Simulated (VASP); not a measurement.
# B2F (F-43m) in VASP: a series of runs, part 2 of 2

VASP 6.6.1.

## 5. Single point, PBE

This run uses another cell than the first one, of 9.94 Å³/atom.

INCAR

```
ALGO = Normal ; EDIFF = 1E-6
ENCUT = 600 ; GGA = PE
GGA_COMPAT = False ; ISIF = 2
ISMEAR = 0 ; LASPH = True
LCHARG = False ; LREAL = False
LWAVE = False ; NBANDS = 14
NELM = 120 ; PREC = Accurate
SIGMA = 0.1
```

KPOINTS

```
k-points
0
Gamma
  6 6 6
```

POSCAR

```
B2F
1.0
    0.0000000000      2.4614299473      2.4614299473
    2.4614299473      0.0000000000      2.4614299473
    2.4614299473      2.4614299473      0.0000000000
B F
2 1
Direct
    0.5000000000      0.5000000000      0.5000000000
    0.2500000000      0.2500000000      0.2500000000
    0.7500000000      0.7500000000      0.7500000000
```

Potentials or basis: VASP PAW PBE potentials, release 64 (B, F).

Command:

```sh
> cat potpaw_PBE.64/B/POTCAR potpaw_PBE.64/F/POTCAR > POTCAR
> mpirun -np 1 vasp_std > vasp.out
```

OUTCAR:

```text
EDIFF = 1E-6
   ENCUT = 600
   GGA = PE
   ISIF = 2
   ISMEAR = 0
   LASPH = True
   LREAL = False
   NELM = 120
   PREC = Accurate

 ion  position               nearest neighbor table
   1  0.500  0.500  0.500-   2 2.13   2 2.13   2 2.13   2 2.13
   2  0.250  0.250  0.250-   1 2.13   1 2.13   1 2.13   1 2.13
   3  0.750  0.750  0.750-

  LATTYP: Found a face centered cubic cell.
 ALAT       =     4.9228598946

  Lattice vectors:

 A1 = (   0.0000000000,   2.4614299473,   2.4614299473)
 A2 = (   2.4614299473,   0.0000000000,   2.4614299473)
 A3 = (   2.4614299473,   2.4614299473,   0.0000000000)

Analysis of symmetry for initial positions (statically):
=====================================================================
 Subroutine PRICEL returns:
 Original cell was already a primitive cell.

 Routine SETGRP: Setting up the symmetry group for a
 face centered cubic supercell.

 Subroutine GETGRP returns: Found 24 space group operations
 (whereof 24 operations were pure point group operations)
 out of a pool of 48 trial point group operations.

The static configuration has the point symmetry T_d .

Analysis of symmetry for dynamics (positions and initial velocities):
=====================================================================
 Subroutine PRICEL returns:
 Original cell was already a primitive cell.

 Routine SETGRP: Setting up the symmetry group for a
 face centered cubic supercell.

 Subroutine GETGRP returns: Found 24 space group operations
 (whereof 24 operations were pure point group operations)
 out of a pool of 48 trial point group operations.

The dynamic configuration has the point symmetry T_d .

 Subroutine INISYM returns: Found 24 space group operations
 (whereof 24 operations are pure point group operations),
 and found     1 'primitive' translations

----------------------------------------------------------------------------------------

                                     Primitive cell

  volume of cell :      29.8258

  direct lattice vectors                    reciprocal lattice vectors
     0.000000000  2.461429947  2.461429947    -0.203133955  0.203133955  0.203133955
     2.461429947  0.000000000  2.461429947     0.203133955 -0.203133955  0.203133955
     2.461429947  2.461429947  0.000000000     0.203133955  0.203133955 -0.203133955

  length of vectors
     3.480987614  3.480987614  3.480987614     0.351838331  0.351838331  0.351838331

  position of ions in fractional coordinates (direct lattice)
     0.500000000  0.500000000  0.500000000
     0.250000000  0.250000000  0.250000000
     0.750000000  0.750000000  0.750000000

  ion indices of the primitive-cell ions
   primitive index   ion index
                 1           1
                 2           2
                 3           3

----------------------------------------------------------------------------------------

 KPOINTS: k-points

Automatic generation of k-mesh.
[... 27 lines left out ...]
  0.166667  0.166667  0.000000      6.000000
  0.333333  0.166667  0.000000     24.000000
[... 8 lines left out ...]
 -0.333333  0.333333  0.166667     24.000000
 -0.333333  0.500000  0.166667     12.000000
   k-points           NKPTS =     16   k-points in BZ     NKDIM =     16   number of bands    NBANDS=     14
   number of dos      NEDOS =    301   number of ions     NIONS =      3
   total plane-waves  NPLWV =  21952
   dimension x,y,z NGX =    28 NGY =   28 NGZ =   28
   dimension x,y,z NGXF=    56 NGYF=   56 NGZF=   56
   ions per type =               2   1
   NGX,Y,Z   is equivalent  to a cutoff of  13.37, 13.37, 13.37 a.u.
   NGXF,Y,Z  is equivalent  to a cutoff of  26.74, 26.74, 26.74 a.u.
 SYSTEM =  unknown system
   PREC   = accura    normal or accurate (medium, high low for compatibility)
   ISTART =      0    job   : 0-new  1-cont  2-samecut
   ICHARG =      2    charge: 1-file 2-atom 10-const
   ISPIN  =      1    spin polarized calculation?
   LNONCOLLINEAR =      F non collinear calculations
   LSORBIT =      F    spin-orbit coupling
   LASPH  =      T    aspherical Exc in radial PAW
   ENCUT  =  600.0 eV  44.10 Ry    6.64 a.u.   6.95  6.95  6.95*2*pi/ulx,y,z
   NELM   =    120;   NELMIN=  2; NELMDL= -5     # of ELM steps
   EDIFF  = 0.1E-05   stopping-criterion for ELM
   LREAL  =      F    real-space projection
   EDIFFG = 0.1E-04   stopping-criterion for IOM
   NSW    =      0    number of steps for IOM
   IBRION =     -1    ionic relax: 0-MD 1-quasi-New 2-CG
   NFREE  =      0    steps in history (QN), initial steepest desc. (CG)
   ISIF   =      2    stress and relaxation
   ISYM   =      2    0-nonsym 1-usesym 2-fastsym
   POTIM  = 0.5000    time-step for ionic-motion
   TEBEG  =    0.0;   TEEND  =   0.0 temperature during run
   PSTRESS=    0.0 pullay stress
   NELECT =      13.0000    total number of electrons
   NUPDOWN=      -1.0000    fix difference up-down
   EMIN   =  10.00;   EMAX   =-10.00  energy-range for DOS
   EFERMI =   0.00;   METHOD = LEGACY
   ISMEAR =     0;   SIGMA  =   0.10  broadening in eV -4-tet -1-fermi 0-gaus
   EFERMI_NEDOS =   21; number of points for ismear=-14 and -15
   IALGO  =     38    algorithm
   IMIX   =      4    mixing-type and parameters
     AMIX     =   0.40;   BMIX     =  1.00
     AMIX_MAG =   1.60;   BMIX_MAG =  1.00
  volume/ion in A,a.u.               =       9.94        67.09
  Fermi-wavevector in a.u.,A,eV,Ry     =   1.241248  2.345618 20.962441  1.540696
  Thomas-Fermi vector in A             =   2.375654
   LORBIT       =      0    0 simple, 1 ext, 2 COOP (PROOUT), +10 PAW based schemes
   GGA     = PE    functional components
   LHFCALC =     F    Hartree Fock is set to
   AEXX    =    0.0000 exact exchange contribution
   IVDW    =     0    specifies the selected vdW correction
   LEPSILON=     F    determine dielectric tensor
   LRPA    =     F    only Hartree local field effects (RPA)
 non-spin polarized calculation
 Gauss-broadening in eV      SIGMA  =   0.10
  energy-cutoff  :      600.00
  volume of cell :       29.83
 maximum number of plane-waves:      1018
   NGX = 13   NGY = 13   NGZ = 13

 number of electron      13.0000008 magnetization

 Free energy of the ion-electron system (eV)
  ---------------------------------------------------
  ext. energy  EPLUGINS =         0.00000000
  ---------------------------------------------------
  free energy    TOTEN  =       -10.91577430 eV

  energy without entropy =      -10.90337158  energy(sigma->0) =      -10.90957294

 E-fermi :   3.1984     XC(G=0): -10.5059

 val. band max:        3.1602906761   @ k =   0.1667   0.0000   0.0000
 cond. band min:       3.2707532761   @ k =   0.5000   0.0000   0.0000
 fundamental gap:      0.1104626000
 Fermi energy:         3.1983737923

 k-point     1 :       0.0000    0.0000    0.0000
  band No.  band energies     occupation
      1     -20.7708      2.00000
      2      -5.6223      2.00000
      3      -1.9913      2.00000
      4      -1.9913      2.00000
      5      -1.9913      2.00000
      6       4.3178      0.00000
      7       4.3178      0.00000
      8       4.3178      0.00000
      9       8.4123      0.00000
     10       8.4123      0.00000
     11       8.4123      0.00000
     12       8.6781      0.00000
     13      17.4287      0.00000
     14      18.1976      0.00000
[... 241 lines left out ...]
      1     -20.4677      2.00000
      2      -5.2678      2.00000
      3      -4.1832      2.00000
      4      -3.6384      2.00000
      5      -0.6447      2.00000
      6       1.9658      2.00000
      7       2.6484      2.00000
      8       4.0346      0.00000
      9       8.6165      0.00000
     10      10.8765      0.00000
     11      11.4843      0.00000
     12      12.5334      0.00000
     13      16.6199      0.00000
     14      20.5581      0.00000

------------------------ aborting loop because EDIFF is reached ----------------------------------------

  FORCE on cell =-STRESS in cart. coord.  units (eV):
  Direction    XX          YY          ZZ          XY          YZ          ZX
  --------------------------------------------------------------------------------------
  -------------------------------------------------------------------------------------
  Total       -0.0943000     -0.0943000     -0.0943000      0.0000000     -0.0000000      0.0000000
  in kB       -5.0655877     -5.0655877     -5.0655877      0.0000000     -0.0000000      0.0000000
  external PRESSURE =      -5.0655877 kB  Pullay stress =       0.0000000 kB

 VOLUME and BASIS-vectors are now :
 -----------------------------------------------------------------------------
  energy-cutoff  :      600.00
  volume of cell :       29.83
      direct lattice vectors                 reciprocal lattice vectors
     0.000000000  2.461429947  2.461429947    -0.203133955  0.203133955  0.203133955
     2.461429947  0.000000000  2.461429947     0.203133955 -0.203133955  0.203133955
     2.461429947  2.461429947  0.000000000     0.203133955  0.203133955 -0.203133955

 POSITION                                       TOTAL-FORCE (eV/Angst)
 -----------------------------------------------------------------------------------
      2.46143      2.46143      2.46143         0.000000      0.000000      0.000000
      1.23071      1.23071      1.23071        -0.000000     -0.000000     -0.000000
      3.69214      3.69214      3.69214        -0.000000     -0.000000     -0.000000
 -----------------------------------------------------------------------------------
    total drift:                               -0.000000     -0.000000      0.000000

  FREE ENERGIE OF THE ION-ELECTRON SYSTEM (eV)
  ---------------------------------------------------
  free  energy   TOTEN  =       -10.9157743028 eV

  energy  without entropy=      -10.9033715766  energy(sigma->0) =      -10.90957294
```

stdout:

```text
POSCAR found type information on POSCAR B F
 POSCAR found :  2 types and       3 ions
 scaLAPACK will be used
 LDA part: xc-table for (Slater+PW92), standard interpolation
 POSCAR, INCAR and KPOINTS ok, starting setup
 FFT: planning ... GRIDC
 FFT: planning ... GRID_SOFT
 FFT: planning ... GRID
 WAVECAR not read
 entering main loop
```

Wall time 8.1 s (1 thread of Intel Xeon 8481C, shared host); peak memory 0.15 GiB.

What came out:

```yaml
Free_energy: -10.9158 eV
Pressure: -0.5 GPa
Band_gap_on_the_k_mesh: zero (an odd number of electrons rules out a gap without spin polarisation)
```

Caveat: the k points lie up to 0.37 Å⁻¹ apart, too coarse for converged energies and pressures of a metal; an odd number of electrons without spin polarisation forces a metal; a magnetic or distorted state may lie lower.

## 6. The runs side by side

```tsv
task	spin	cell	gap on the mesh (eV)	pressure (GPa)
single point	off	a = 3.537 Å, angles 60.0°, 3 atoms	none	-5.1
relaxation of cell and atoms	off	relaxed from a = 3.537 Å, angles 60.0°, 3 atoms	none	-0.5
single point	collinear	a = 3.481 Å, angles 60.0°, 3 atoms	none	-0.5
single point	off	a = 3.481 Å, angles 60.0°, 3 atoms	none	-0.5
```

Alike in all rows: level PBE; potentials or basis VASP PAW PBE potentials, release 64 (B, F); k mesh 6 × 6 × 6; cutoff (eV) 600; smearing gaussian 0.1 eV.

Caveats: all runs use coarse meshes; an odd number of electrons without spin polarisation forces a metal (at least some runs); a magnetic or distorted state may lie lower (at least some runs).

Absolute energies hang on the potentials; compare differences alone.

The gap in the log of VASP goes by the Fermi energy; the results here count the filled bands.